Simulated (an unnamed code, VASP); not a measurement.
CdTe: VASP beside the unnamed code

The input INCAR:

```
SYSTEM = CdTe
PREC = Accurate
ENCUT = 520
EDIFF = 1E-6
ISMEAR = -1
SIGMA = 0.05
LREAL = .FALSE.
LASPH = .TRUE.
NELM = 100
ALGO = Normal
ISIF = 2
LWAVE = .FALSE.
LCHARG = .TRUE.
GGA = PS
LELF = .TRUE.
LVHAR = .TRUE.
NBANDS = 26
```

KPOINTS

```
Automatic mesh
0
G
  9 9 6
  0 0 0
```

File POSCAR:

```
CdTe
1.0
    3.0652910000     -3.0946090000      0.0000000000
    3.0652910000      3.0946090000      0.0000000000
    0.0000000000      0.0000000000      6.2124650400
Cd Te
2 2
Direct
    0.2770300000      0.7229700000      0.7500000000
    0.7229700000      0.2770300000      0.2500000000
    0.7661370000      0.2338630000      0.7500000000
    0.2338630000      0.7661370000      0.2500000000
```

Input for the unnamed code:

```yaml
crystal:
  lattice:
    - [3.065291, -3.094609, 0.0]
    - [3.065291, 3.094609, 0.0]
    - [0.0, 0.0, 6.21246504]
  atoms:
    - { symbol: Cd, position: [0.27703, 0.72297, 0.75] }
    - { symbol: Cd, position: [0.72297, 0.27703, 0.25] }
    - { symbol: Te, position: [0.766137, 0.233863, 0.75] }
    - { symbol: Te, position: [0.233863, 0.766137, 0.25] }
kpoints:
  mp_grid: { grid: [9, 9, 6] }
  band_path:
    path:
      - [0.0, 0.0, 0.0]
      - [-0.5, 0.5, 0.0]
      - [-0.4952854913, 0.5047145087, 0.0]
      - [0.4952854913, 0.4952854913, 0.0]
      - [0.0, 0.0, 0.0]
      - [0.0, 0.0, 0.5]
      - [0.4952854913, 0.4952854913, 0.5]
      - [-0.4952854913, 0.5047145087, 0.5]
      - [-0.5, 0.5, 0.5]
    npoints: 5
scf:
  occupations: { method: fermi_dirac, width: 0.05 }
hamiltonian:
  xc: pbesol
  pseudopotentials: { kind: all_electron, lapw: { basis_error: 0.001 } }
output:
  forces: true
  stress: true
  eigenvalues: true
```

Change from the starting cell: zz strain of +2 %.

Alike in both runs: task single point; functional PBEsol; k mesh 9 × 9 × 6; occupations fermi-dirac, width 0.05 eV; no spin polarisation.

```csv
,VASP,unnamed code
version,VASP 6.6.1,unnamed code
potentials or method,"VASP PAW PBE potentials, release 64 (Cd, Te), cutoff 520 eV","all-electron LAPW, scalar-relativistic"
```

VASP gave:

* pressure (GPa): -3.8
* traceless stress, the component that is largest in VASP (GPa): -0.25
* rms of the force components (eV/Å): 0.034

Which values does the unnamed code return?

Pressure (GPa): -3.9; traceless stress, the component that is largest in VASP (GPa): -0.24; rms of the force components (eV/Å): 0.035.

VASP's potentials were made for PBE, not for PBEsol. Atom by atom the forces differ by 0.003 eV/Å (rms over components). The unnamed code ran all-electron here, and VASP with PAW potentials.

Neither program's run includes spin-orbit coupling.

Time and hardware:

- unnamed code: 134 s of wall time on 1 thread of an Arm Neoverse V1, started by `dft run input.yaml --threads 1 --pin off --max-ram 6144MiB --backend cpu --events-out ev --progress --plain --runs-dir out`.

Each time is that of a single run on a host shared with other jobs, which can slow it. A time includes anything else that the run computed. The unnamed code was a development build.
